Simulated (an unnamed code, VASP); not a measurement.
## One calculation of Si, two programs

POSCAR

```
Si
1.0
    0.0000000000      2.6420462745      4.6120798948
    2.4060104518      0.0000000000      4.6120798948
    2.4060104518      2.6420462745      0.0000000000
Si
4
Direct
    0.2202307000      0.2202307000      0.7797693000
    0.7797693000      0.7797693000      0.2202307000
    0.2726057200      0.7273942800      0.2726057200
    0.7273942800      0.2726057200      0.7273942800
```

INCAR.step1

```
SYSTEM = Si
PREC = Accurate
ENCUT = 520
ISMEAR = -1
SIGMA = 0.05
LREAL = .False.
LASPH = .True.
NELM = 80
NBANDS = 16
GGA = PE
ALGO = Normal
EDIFF = 1E-4
LWAVE = .True.
LCHARG = .False.
```

The input INCAR.step2:

```
SYSTEM = Si
PREC = Accurate
ENCUT = 520
EDIFF = 1E-6
ISMEAR = -1
SIGMA = 0.05
LREAL = .False.
LASPH = .True.
NELM = 80
ALGO = Normal
ISIF = 2
LWAVE = .False.
LCHARG = .False.
METAGGA = R2SCAN
LMIXTAU = .True.
NBANDS = 16
ISTART = 1
```

The input KPOINTS:

```
regular mesh
0
Gamma
  8 8 8
  0 0 0
```

File input.yaml:

```yaml
crystal:
  lattice:
    - [0.0, 2.6420462745, 4.6120798948]
    - [2.4060104518, 0.0, 4.6120798948]
    - [2.4060104518, 2.6420462745, 0.0]
  atoms:
    - { symbol: Si, position: [0.2202307, 0.2202307, 0.7797693] }
    - { symbol: Si, position: [0.7797693, 0.7797693, 0.2202307] }
    - { symbol: Si, position: [0.27260572, 0.72739428, 0.27260572] }
    - { symbol: Si, position: [0.72739428, 0.27260572, 0.72739428] }
hamiltonian:
  xc: r2scan
  pseudopotentials: { kind: paw }
kpoints:
  mp_grid: { grid: [8, 8, 8] }
scf:
  occupations: { method: fermi_dirac, width: 0.05 }
output:
  forces: true
  stress: true
  eigenvalues: true
  write_density: true
  write_potential: true
  elf: true
  volumetric_format: npy
```

Alike in both runs: task single point; functional r2SCAN; k mesh 8 × 8 × 8; occupations fermi-dirac, width 0.05 eV; no spin polarisation.

|  | VASP | unnamed code |
| --- | --- | --- |
| version | VASP 6.6.1 | unnamed code |
| potentials or method | VASP PAW PBE potentials, release 64 (Si) | unnamed-code PAW |
| plane-wave cutoff (eV) | 520 | 500 |
| valence electrons in the cell | 16 | 16 |

|  | VASP | unnamed code | unnamed code less VASP |
| --- | --- | --- | --- |
| gap on the k mesh at the Fermi level (eV) | none | none | - |
| pressure (GPa) | 5.0 | 5.1 | +0.12 |
| traceless stress, the component that is largest in VASP (GPa) | -0.91 | -0.97 | -0.064 |
| rms of the force components (eV/Å) | 0.057 | 0.062 | +0.0056 |

VASP's potentials were made for PBE, not for r2SCAN. Atom by atom the forces differ by 0.006 eV/Å (rms over components). A gap of «none» marks a metal or a gap that the smearing closes.

Run times:

- unnamed code: 8.8 s of wall time on 2 threads of an AMD EPYC 7R43 (Zen 3), started by `dft run input.yaml --threads 2 --pin off --max-ram 5632MiB --backend cpu --events-out ev --progress --plain --runs-dir out`.

Each time is that of a single run on a host shared with other jobs, which can slow it. A run may also have computed things that aren't shown. The unnamed code was a development build. These times show the scale of the cost.
